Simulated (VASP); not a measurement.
Here is a VASP 6.6.1 calculation.

Contents of INCAR:

```
SYSTEM = P6Pb
ALGO = Normal ; EDIFF = 1E-6
ENCUT = 500 ; GGA = PE
GGA_COMPAT = .FALSE. ; ISIF = 2
ISMEAR = 0 ; LASPH = .TRUE.
LCHARG = .FALSE. ; LREAL = .FALSE.
LWAVE = .FALSE. ; NBANDS = 31
NELM = 120 ; PREC = Accurate
SIGMA = 0.1
```

KPOINTS

```
k-points
0
G
  4 4 4
  0 0 0
```

Contents of POSCAR:

```
P6Pb
1.0
    5.6879511267      0.0000000000      0.0000000000
    0.0000000000      5.6879511267      0.0000000000
    0.0000000000      0.0000000000      5.6879511267
P Pb
6 1
Direct
    0.8159475027      0.5000000000      0.5000000000
    0.1840524973      0.5000000000      0.5000000000
    0.5000000000      0.5000000000      0.8159475027
    0.5000000000      0.5000000000      0.1840524973
    0.5000000000      0.1840524973      0.5000000000
    0.5000000000      0.8159475027      0.5000000000
    0.0000000000      0.0000000000      0.0000000000
```

Potentials or basis: VASP PAW PBE potentials, release 64 (P, Pb_d).

Command:

```sh
$ cat potpaw_PBE.64/P/POTCAR potpaw_PBE.64/Pb_d/POTCAR > POTCAR
$ mpirun -np 1 vasp_std > vasp.out
```

(1) Estimate the pressure.

(2) What does it give for the largest force?

Results:

(1) 0.1 GPa.

(2) 0.033 eV/Å.

The PBE single point behind this (7 atoms in its input) took 1.8 min of wall time on one MPI rank of Intel Xeon (Emerald Rapids). The host was shared with other jobs.
